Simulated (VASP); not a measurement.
# BeC2 (R-3m) in VASP: a series of runs

The runs below take BeC2 through single point, relaxation of cell and atoms, with PBE.

All numbers are computed with VASP 6.6.1; they aren't measurements. Logs are shortened: lines on timing, memory, paths and dates and some standing lists are left out, and cuts for length are marked.

**1. The cell of the first run**

Symmetry: R-3m, No. 166, trigonal system. Conventional cell: a = 2.486 Å, b = 2.486 Å, c = 10.762 Å, α = 90.00°, β = 90.00°, γ = 120.00°. Be (site symmetry -3m) has 8 C at 2.06 to 2.10 Å and 6 Be at 2.49 Å within 2.7 Å. Within 2.0 Å of C (site symmetry 3m) lie 3 C at 1.53 Å.

**2. Single point, PBE**

Input file INCAR:

```
PREC     = Accurate       # precision mode
ENCUT    = 520            # plane-wave cutoff, eV
EDIFF    = 1E-6           # SCF threshold, eV
ISMEAR   = 0              # smearing method
SIGMA    = 0.1            # smearing width, eV
LREAL    = F              # projectors in reciprocal space
LASPH    = T              # aspherical terms in the spheres
NELM     = 60             # most SCF steps
ALGO     = Normal         # electronic algorithm
ISIF     = 2              # what is computed and relaxed
LWAVE    = F              # write WAVECAR
LCHARG   = F              # write CHGCAR
GGA      = PE             # functional
NBANDS   = 12             # bands
```

Input file KPOINTS:

```
Automatic mesh
0
Gamma
  21 21 21
```

Input file POSCAR:

```
BeC2
1.0
    1.2431707555      0.7177449703      3.5873687214
   -1.2431707555      0.7177449703      3.5873687214
    0.0000000000     -1.4354899406      3.5873687214
Be C
1 2
Direct
    0.0000000000      0.0000000000      0.0000000000
    0.8087067660      0.8087067660      0.8087067660
    0.1912932340      0.1912932340      0.1912932340
```

Potentials or basis: VASP PAW PBE potentials, release 64 (Be, C).

On the command line:

```
$ cat potpaw_PBE.64/Be/POTCAR potpaw_PBE.64/C/POTCAR > POTCAR
$ mpirun -np 1 vasp_std > vasp.out
```

OUTCAR:

```text
PREC = Accurate
   ENCUT = 520
   EDIFF = 1E-6
   ISMEAR = 0
   LREAL = F
   LASPH = T
   NELM = 60
   ISIF = 2
   GGA = PE

 ion  position               nearest neighbor table
   1  0.000  0.000  0.000-   2 2.06   3 2.06   2 2.10   3 2.10   2 2.10   2 2.10   3 2.10   3 2.10

   2  0.809  0.809  0.809-   3 1.53   3 1.53   3 1.53   1 2.06   1 2.10   1 2.10   1 2.10
   3  0.191  0.191  0.191-   2 1.53   2 1.53   2 1.53   1 2.06   1 2.10   1 2.10   1 2.10

  LATTYP: Found a trigonal (rhomboedric) cell.
 ALAT       =     3.8639158522
 COS(alpha) =     0.7929685870

  Lattice vectors:

 A1 = (   1.2431707555,   0.7177449703,   3.5873687214)
 A2 = (  -1.2431707555,   0.7177449703,   3.5873687214)
 A3 = (   0.0000000000,  -1.4354899406,   3.5873687214)

Analysis of symmetry for initial positions (statically):
=====================================================================
 Subroutine PRICEL returns:
 Original cell was already a primitive cell.

 Routine SETGRP: Setting up the symmetry group for a
 trigonal (rhombohedral) supercell.

 Subroutine GETGRP returns: Found 12 space group operations
 (whereof 12 operations were pure point group operations)
 out of a pool of 12 trial point group operations.

The static configuration has the point symmetry D_3d.

Analysis of symmetry for dynamics (positions and initial velocities):
=====================================================================
 Subroutine PRICEL returns:
 Original cell was already a primitive cell.

 Routine SETGRP: Setting up the symmetry group for a
 trigonal (rhombohedral) supercell.

 Subroutine GETGRP returns: Found 12 space group operations
 (whereof 12 operations were pure point group operations)
 out of a pool of 12 trial point group operations.

The dynamic configuration has the point symmetry D_3d.

 Subroutine INISYM returns: Found 12 space group operations
 (whereof 12 operations are pure point group operations),
 and found     1 'primitive' translations

----------------------------------------------------------------------------------------

                                     Primitive cell

  volume of cell :      19.2056

  direct lattice vectors                    reciprocal lattice vectors
     1.243170756  0.717744970  3.587368721     0.402197363  0.232208756  0.092918615
    -1.243170756  0.717744970  3.587368721    -0.402197363  0.232208756  0.092918615
     0.000000000 -1.435489941  3.587368721     0.000000000 -0.464417512  0.092918615

  length of vectors
[... 91 lines left out ...]
   ISYM   =      2    0-nonsym 1-usesym 2-fastsym
   POTIM  = 0.5000    time-step for ionic-motion
   TEBEG  =    0.0;   TEEND  =   0.0 temperature during run
   PSTRESS=    0.0 pullay stress
   NELECT =      10.0000    total number of electrons
   NUPDOWN=      -1.0000    fix difference up-down
   EMIN   =  10.00;   EMAX   =-10.00  energy-range for DOS
   EFERMI =   0.00;   METHOD = LEGACY
   ISMEAR =     0;   SIGMA  =   0.10  broadening in eV -4-tet -1-fermi 0-gaus
   EFERMI_NEDOS =   21; number of points for ismear=-14 and -15
   IALGO  =     38    algorithm
   IMIX   =      4    mixing-type and parameters
     AMIX     =   0.40;   BMIX     =  1.00
     AMIX_MAG =   1.60;   BMIX_MAG =  1.00
  volume/ion in A,a.u.               =       6.40        43.20
  Fermi-wavevector in a.u.,A,eV,Ry     =   1.317039  2.488844 23.600567  1.734593
  Thomas-Fermi vector in A             =   2.447109
   LORBIT       =      0    0 simple, 1 ext, 2 COOP (PROOUT), +10 PAW based schemes
   GGA     = PE    functional components
   LHFCALC =     F    Hartree Fock is set to
   AEXX    =    0.0000 exact exchange contribution
   IVDW    =     0    specifies the selected vdW correction
   LEPSILON=     F    determine dielectric tensor
   LRPA    =     F    only Hartree local field effects (RPA)
 non-spin polarized calculation
 Gauss-broadening in eV      SIGMA  =   0.10
  energy-cutoff  :      520.00
  volume of cell :       19.21
 maximum number of plane-waves:       531
 NGX is ok and might be reduce to    30
   NGX = 15   NGY = 15   NGZ = 15

 number of electron      10.0000001 magnetization

 Free energy of the ion-electron system (eV)
  ---------------------------------------------------
  ext. energy  EPLUGINS =         0.00000000
  ---------------------------------------------------
  free energy    TOTEN  =       -20.33301833 eV

  energy without entropy =      -20.33165300  energy(sigma->0) =      -20.33233567

 E-fermi :  10.9246     XC(G=0): -12.2056

 val. band max:       10.9181265038   @ k =  -0.1905   0.4286   0.0952
 cond. band min:      10.9251751059   @ k =   0.4762   0.4762   0.4762
 fundamental gap:      0.0070486021
 Fermi energy:        10.9245631502

 k-point     1 :       0.0000    0.0000    0.0000
  band No.  band energies     occupation
      1     -11.2676      2.00000
      2      -0.4496      2.00000
      3       3.9824      2.00000
      4       7.2177      2.00000
      5       7.2177      2.00000
      6      16.1445      0.00000
      7      16.1445      0.00000
      8      18.8625      0.00000
      9      19.7773      0.00000
     10      21.4827      0.00000
     11      21.4827      0.00000
     12      24.5725      0.00000
[... 331 lines left out ...]
 k-point    24 :      -0.3810    0.0476   -0.0000
  band No.  band energies     occupation
      1      -7.2172      2.00000
      2      -2.4795      2.00000
      3       2.4752      2.00000
      4       3.8431      2.00000
      5       7.1738      2.00000
      6      11.4862      0.00000
      7      14.0901      0.00000
      8      15.5195      0.00000
      9      16.3647      0.00000
     10      23.0784      0.00000
     11      23.4219      0.00000
     12      24.3650      0.00000

 [... further k-points ...]
[... 5 lines left out ...]
  --------------------------------------------------------------------------------------
  -------------------------------------------------------------------------------------
  Total        0.0686346      0.0686346      0.0296231      0.0000000      0.0000000      0.0000000
  in kB        5.7256617      5.7256617      2.4712297      0.0000000      0.0000000      0.0000000
  external PRESSURE =       4.6408510 kB  Pullay stress =       0.0000000 kB

 VOLUME and BASIS-vectors are now :
 -----------------------------------------------------------------------------
  energy-cutoff  :      520.00
  volume of cell :       19.21
      direct lattice vectors                 reciprocal lattice vectors
     1.243170756  0.717744970  3.587368721     0.402197363  0.232208756  0.092918615
    -1.243170756  0.717744970  3.587368721    -0.402197363  0.232208756  0.092918615
     0.000000000 -1.435489941  3.587368721     0.000000000 -0.464417512  0.092918615

 POSITION                                       TOTAL-FORCE (eV/Angst)
 -----------------------------------------------------------------------------------
      0.00000      0.00000      0.00000         0.000000      0.000000     -0.000000
      0.00000      0.00000      8.70339         0.000000      0.000000     -0.017974
      0.00000      0.00000      2.05872         0.000000      0.000000      0.017974
 -----------------------------------------------------------------------------------
    total drift:                               -0.000000      0.000000      0.000000

  FREE ENERGIE OF THE ION-ELECTRON SYSTEM (eV)
  ---------------------------------------------------
  free  energy   TOTEN  =       -20.3330183333 eV

  energy  without entropy=      -20.3316529992  energy(sigma->0) =      -20.33233567
```

OSZICAR:

```text
N       E                     dE             d eps       ncg     rms          rms(c)
DAV:   1     0.122029098490E+02    0.12203E+02   -0.55282E+03 21544   0.778E+02
DAV:   2    -0.200193591106E+02   -0.32222E+02   -0.30011E+02 27932   0.151E+02
DAV:   3    -0.211827574383E+02   -0.11634E+01   -0.11584E+01 26824   0.240E+01
DAV:   4    -0.211880058146E+02   -0.52484E-02   -0.52475E-02 23484   0.202E+00
DAV:   5    -0.211880318673E+02   -0.26053E-04   -0.26052E-04 25648   0.122E-01    0.576E+00
DAV:   6    -0.204197934162E+02    0.76824E+00   -0.13514E+00 24164   0.629E+00    0.297E+00
DAV:   7    -0.203377628692E+02    0.82031E-01   -0.30897E-01 25516   0.347E+00    0.138E+00
DAV:   8    -0.203335442761E+02    0.42186E-02   -0.25757E-02 25296   0.105E+00    0.112E-01
DAV:   9    -0.203329861590E+02    0.55812E-03   -0.27274E-03 24680   0.304E-01    0.386E-02
DAV:  10    -0.203330141310E+02   -0.27972E-04   -0.10593E-04 23772   0.823E-02    0.104E-02
DAV:  11    -0.203330186985E+02   -0.45674E-05   -0.62978E-06 25292   0.218E-02    0.421E-03
DAV:  12    -0.203330183333E+02    0.36518E-06   -0.29912E-07 11132   0.377E-03
   1 F= -.20333018E+02 E0= -.20332336E+02  d E =-.136533E-02
```

Run time: 5.3 min. Hardware: 1 thread of Intel Xeon 6975P-C, shared host; peak memory 0.32 GiB.

What came out:

```yaml
Free_energy: -20.3330 eV
Pressure: 0.5 GPa
Largest_force: 0.018 eV/Å
Band_gap_on_the_k_mesh: zero (band 5 reaches 11.12 eV, above the bottom of band 6 at 10.78 eV)
```

Forces on the atoms (eV/Å):
```
Be   0.000  0.000  0.000
C    0.000  0.000 -0.018
C    0.000  0.000  0.018
```

Stress tensor (GPa, compression positive):
```
0.57 0.00 0.00
0.00 0.57 0.00
0.00 0.00 0.25
```

**3. Relaxation of cell and atoms, PBE**

Input file INCAR:

```
SYSTEM = BeC2
  PREC = Accurate
  ENCUT = 600
  EDIFF = 1E-6
  ISMEAR = 0
  SIGMA = 0.1
  LREAL = .FALSE.
  LASPH = .TRUE.
  NELM = 80
  ALGO = Normal
  ISIF = 3
  LWAVE = .FALSE.
  LCHARG = .FALSE.
  GGA = PE
  IBRION = 2
  NSW = 80
  EDIFFG = -0.01
```

Input file KPOINTS:

```
regular mesh
0
G
  21 21 21
  0 0 0
```

Input file POSCAR:

```
BeC2
1.0
    1.2433617485      0.7178552402      3.5924146471
   -1.2433617485      0.7178552402      3.5924146471
    0.0000000000     -1.4357104803      3.5924146471
Be C
1 2
Direct
    0.0000000000      0.0000000000      0.0000000000
    0.8086011142      0.8086011142      0.8086011142
    0.1913988858      0.1913988858      0.1913988858
```

Potentials or basis: VASP PAW PBE potentials, release 64 (Be, C).

On the command line:

```
$ cat potpaw_PBE.64/Be/POTCAR potpaw_PBE.64/C/POTCAR > POTCAR
$ mpirun -np 1 vasp_std > vasp.out
```

OUTCAR:

```text
SYSTEM = BeC2
   PREC = Accurate
   ENCUT = 600
   EDIFF = 1E-6
   ISMEAR = 0
   LREAL = .FALSE.
   LASPH = .TRUE.
   NELM = 80
   ISIF = 3
   GGA = PE
   IBRION = 2
   NSW = 80
   EDIFFG = -0.01

 ion  position               nearest neighbor table
   1  0.000  0.000  0.000-   2 2.06   3 2.06   2 2.10   3 2.10   2 2.10   2 2.10   3 2.10   3 2.10

   2  0.809  0.809  0.809-   3 1.53   3 1.53   3 1.53   1 2.06   1 2.10   1 2.10   1 2.10
   3  0.191  0.191  0.191-   2 1.53   2 1.53   2 1.53   1 2.06   1 2.10   1 2.10   1 2.10

  LATTYP: Found a trigonal (rhomboedric) cell.
 ALAT       =     3.8686829258
 COS(alpha) =     0.7934150274

  Lattice vectors:

 A1 = (   1.2433617485,   0.7178552402,   3.5924146471)
 A2 = (  -1.2433617485,   0.7178552402,   3.5924146471)
 A3 = (   0.0000000000,  -1.4357104803,   3.5924146471)

Analysis of symmetry for initial positions (statically):
=====================================================================
 Subroutine PRICEL returns:
 Original cell was already a primitive cell.

 Routine SETGRP: Setting up the symmetry group for a
 trigonal (rhombohedral) supercell.

 Subroutine GETGRP returns: Found 12 space group operations
 (whereof 12 operations were pure point group operations)
 out of a pool of 12 trial point group operations.

The static configuration has the point symmetry D_3d.

Analysis of symmetry for dynamics (positions and initial velocities):
=====================================================================
 Subroutine PRICEL returns:
 Original cell was already a primitive cell.

 Routine SETGRP: Setting up the symmetry group for a
 trigonal (rhombohedral) supercell.

 Subroutine GETGRP returns: Found 12 space group operations
 (whereof 12 operations were pure point group operations)
 out of a pool of 12 trial point group operations.

The dynamic configuration has the point symmetry D_3d.
[... 128 lines left out ...]
   AEXX    =    0.0000 exact exchange contribution
   IVDW    =     0    specifies the selected vdW correction
   LEPSILON=     F    determine dielectric tensor
   LRPA    =     F    only Hartree local field effects (RPA)
 conjugate gradient relaxation of ions
 non-spin polarized calculation
 Gauss-broadening in eV      SIGMA  =   0.10
  energy-cutoff  :      600.00
  volume of cell :       19.24
 maximum number of plane-waves:       657
   NGX = 15   NGY = 15   NGZ = 15

--------------------------------------- Ionic step        1  -------------------------------------------

 number of electron      10.0000000 magnetization

 Free energy of the ion-electron system (eV)
  ---------------------------------------------------
  ext. energy  EPLUGINS =         0.00000000
  ---------------------------------------------------
  free energy    TOTEN  =       -20.33718038 eV

  energy without entropy =      -20.33579361  energy(sigma->0) =      -20.33648699

------------------------ aborting loop because EDIFF is reached ----------------------------------------

  FORCE on cell =-STRESS in cart. coord.  units (eV):
  Direction    XX          YY          ZZ          XY          YZ          ZX
  --------------------------------------------------------------------------------------
  -------------------------------------------------------------------------------------
  Total       -0.0184281     -0.0184281     -0.1030319      0.0000000     -0.0000000      0.0000000
  in kB       -1.5346849     -1.5346849     -8.5804490      0.0000000     -0.0000000      0.0000000
  external PRESSURE =      -3.8832729 kB  Pullay stress =       0.0000000 kB
[... 61 lines left out ...]
--------------------------------------- Ionic step        3  -------------------------------------------

 number of electron      10.0000000 magnetization

 Free energy of the ion-electron system (eV)
  ---------------------------------------------------
  ext. energy  EPLUGINS =         0.00000000
  ---------------------------------------------------
  free energy    TOTEN  =       -20.33728973 eV

  energy without entropy =      -20.33591895  energy(sigma->0) =      -20.33660434

 E-fermi :  10.9147     XC(G=0): -12.2029

 val. band max:       10.9099033912   @ k =  -0.1905   0.4286   0.0952
 cond. band min:      10.9427726033   @ k =  -0.1429   0.4762   0.0476
 fundamental gap:      0.0328692121
 Fermi energy:        10.9146634526

 k-point     1 :       0.0000    0.0000    0.0000
  band No.  band energies     occupation
      1     -11.2703      2.00000
      2      -0.4565      2.00000
      3       3.9712      2.00000
      4       7.2138      2.00000
      5       7.2138      2.00000
      6      16.1393      0.00000
      7      16.1393      0.00000
      8      18.8587      0.00000
      9      19.7599      0.00000
[... 265 lines left out ...]
 k-point    24 :      -0.3810    0.0476   -0.0000
  band No.  band energies     occupation
      1      -7.2207      2.00000
      2      -2.4832      2.00000
      3       2.4707      2.00000
      4       3.8390      2.00000
      5       7.1656      2.00000
      6      11.4751      0.00000
      7      14.0780      0.00000
      8      15.5158      0.00000
      9      16.3597      0.00000

 [... further k-points ...]
[... 5 lines left out ...]
  --------------------------------------------------------------------------------------
  -------------------------------------------------------------------------------------
  Total        0.0134564      0.0134564     -0.0250628      0.0000000     -0.0000000      0.0000000
  in kB        1.1219555      1.1219555     -2.0896631      0.0000000     -0.0000000      0.0000000
  external PRESSURE =       0.0514160 kB  Pullay stress =       0.0000000 kB
[... 18 lines left out ...]
  FREE ENERGIE OF THE ION-ELECTRON SYSTEM (eV)
  ---------------------------------------------------
  free  energy   TOTEN  =       -20.3372897320 eV

  energy  without entropy=      -20.3359189512  energy(sigma->0) =      -20.33660434

 reached required accuracy - stopping structural energy minimisation
```

CONTCAR:

```text
BeC2
   1.00000000000000
     1.2431701268129649    0.7177446073673878    3.5893191927020176
    -1.2431701268129649    0.7177446073673878    3.5893191927020176
     0.0000000000000000   -1.4354892146348770    3.5893191927020349
  Be              C
     1     2
Direct
     0.0000000000000000    0.0000000000000000    0.0000000000000000
     0.8087163042577182    0.8087163042577182    0.8087163042577182
     0.1912836957422818    0.1912836957422818    0.1912836957422818

  0.00000000E+00  0.00000000E+00  0.00000000E+00
  0.00000000E+00  0.00000000E+00  0.00000000E+00
  0.00000000E+00  0.00000000E+00  0.00000000E+00
```

It took 6 min on 1 thread of Intel Xeon 6975P-C, shared host; peak memory 0.35 GiB.

Results:

| Property | Result |
| --- | --- |
| Free energy | -20.3373 eV |
| Relaxed volume | 6.41 Å³/atom |
| Relaxed cell | a = 3.866 Å, b = 3.866 Å, c = 3.866 Å, α = 37.52°, β = 37.52°, γ = 37.52° |
| Space group after relaxing (to 0.05 Å) | R-3m (No. 166) |
| Energy gained by relaxing | 0.0 meV/atom |
| Ionic steps | 3 |
| Pressure after relaxing | 0.0 GPa |
| Largest force after relaxing | 0.008 eV/Å |
| Band gap on the k mesh | zero (band 5 reaches 11.10 eV, above the bottom of band 6 at 10.77 eV) |

Forces on the atoms (eV/Å):
```
Be   0.000  0.000  0.000
C    0.000  0.000 -0.008
C    0.000  0.000  0.008
```

Stress tensor (GPa, compression positive):
```
 0.11  0.00  0.00
 0.00  0.11  0.00
 0.00  0.00 -0.21
```

Step by step:
```
step  energy change (eV)  largest force (eV/Å)  pressure (GPa)  volume (Å³)
   1              0.0000                0.0496           -0.39        19.24
   2              0.0000                0.0616            0.35        19.20
   3             -0.0001                0.0081            0.01        19.22
```

Final structure:
```
Be C
1.0
     1.24317    0.71774    3.58932
    -1.24317    0.71774    3.58932
     0.00000   -1.43549    3.58932
Be C
1 2
Direct
  0.00000 0.00000 0.00000
  0.80872 0.80872 0.80872
  0.19128 0.19128 0.19128
```

Levels at points of the mesh, in eV from the Fermi level:
| k point | band 1 | band 2 | band 3 | band 4 | band 5 | band 6 | band 7 | band 8 | band 9 |
| --- | --- | --- | --- | --- | --- | --- | --- | --- | --- |
| (0.00, 0.00, 0.00) | -22.18 | -11.37 | -6.94 | -3.70 | -3.70 | 5.22 | 5.22 | 7.94 | 8.85 |
